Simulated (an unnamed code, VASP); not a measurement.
# ZnOs2 in VASP and in the unnamed code

Contents of INCAR:

```
PREC = Accurate ; ENCUT = 600
EDIFF = 1E-6 ; ISMEAR = 0
SIGMA = 0.1 ; LREAL = False
LASPH = True ; NELM = 100
ALGO = Fast ; ISIF = 3
LWAVE = False ; LCHARG = False
GGA = PE ; IBRION = 2
NSW = 100 ; EDIFFG = -0.01
```

KPOINTS

```
regular mesh
0
Gamma
  18 18 4
```

Contents of POSCAR:

```
ZnOs2
1.0
    2.7683237056      0.0000000000      0.0000000000
   -1.3841618528      2.3974386550      0.0000000000
    0.0000000000      0.0000000000     13.0027728388
Zn Os
2 4
Direct
    0.3333333333      0.6666666667      0.2500000000
    0.6666666667      0.3333333333      0.7500000000
    0.3333333333      0.6666666667      0.5787801830
    0.6666666667      0.3333333333      0.0787801830
    0.3333333333      0.6666666667      0.9212198170
    0.6666666667      0.3333333333      0.4212198170
```

Input for the unnamed code:

```yaml
crystal:
  lattice:
    - [2.7683237056, 0.0, 0.0]
    - [-1.3841618528, 2.397438655, 0.0]
    - [0.0, 0.0, 13.0027728388]
  atoms:
    - { symbol: Zn, position: [0.3333333333, 0.6666666667, 0.25] }
    - { symbol: Zn, position: [0.6666666667, 0.3333333333, 0.75] }
    - { symbol: Os, position: [0.3333333333, 0.6666666667, 0.578780183] }
    - { symbol: Os, position: [0.6666666667, 0.3333333333, 0.078780183] }
    - { symbol: Os, position: [0.3333333333, 0.6666666667, 0.921219817] }
    - { symbol: Os, position: [0.6666666667, 0.3333333333, 0.421219817] }
basis:
  ecutwfc: 420
kpoints:
  mp_grid: { grid: [18, 18, 4] }
hamiltonian:
  xc: pbe
scf:
  occupations: { method: gaussian, width: 0.1 }
output:
  forces: true
  stress: true
  eigenvalues: true
relax:
  adjacent_minimum: "off"
  f_tol: 0.01
  max_steps: 80
  cell: { stress_tol: 0.05 }
```

Alike in both runs: task relaxation of cell and atoms; functional PBE; k mesh 18 × 18 × 4; occupations gaussian, width 0.1 eV; no spin polarisation.

|  | VASP | unnamed code |
| --- | --- | --- |
| version | VASP 6.6.1 | unnamed code |
| potentials or method | VASP PAW PBE potentials, release 64 (Zn, Os) | scalar-relativistic, plane waves, PAW |
| plane-wave cutoff (eV) | 600 | 420 |
| valence electrons in the cell | 56 | 88 |

VASP gave:

```
gap on the k mesh at the Fermi level, each at its own relaxed structure (eV)  : none
relaxed volume (Å³/atom)                                                      : 14.38
relaxed length of the cell vector where the two differ most in proportion (Å) : 13.076
```

Q: Which values does the unnamed code return?

A: gap on the k mesh at the Fermi level, each at its own relaxed structure (eV): none; relaxed volume (Å³/atom): 14.36; relaxed length of the cell vector where the two differ most in proportion (Å): 13.063.

A gap of «none» marks a metal or a gap that the smearing closes. VASP's potentials hold 56 valence electrons a cell and the unnamed code's 88, so a difference there can come from the potentials and not from the codes.

Neither program's run includes spin-orbit coupling.

Cost of the runs:

|  | VASP | unnamed code |
| --- | --- | --- |
| wall time | not given | 70 s |
| run on | 1 core | 1 thread |
| processor | Intel Xeon 8259CL | Intel Xeon 6975P-C (Granite Rapids) |
| launch command | `mpirun -np 1 vasp_std > vasp.out` | `dft run input.yaml --threads 1 --pin off --max-ram 2560MiB --backend cpu --events-out ev --progress --plain --runs-dir out` |

Each run was timed once on a host shared with other jobs, which can slow it. The unnamed code's time covers its whole relaxation, of 5 steps. The unnamed code was a development build. These times show the scale of the cost.
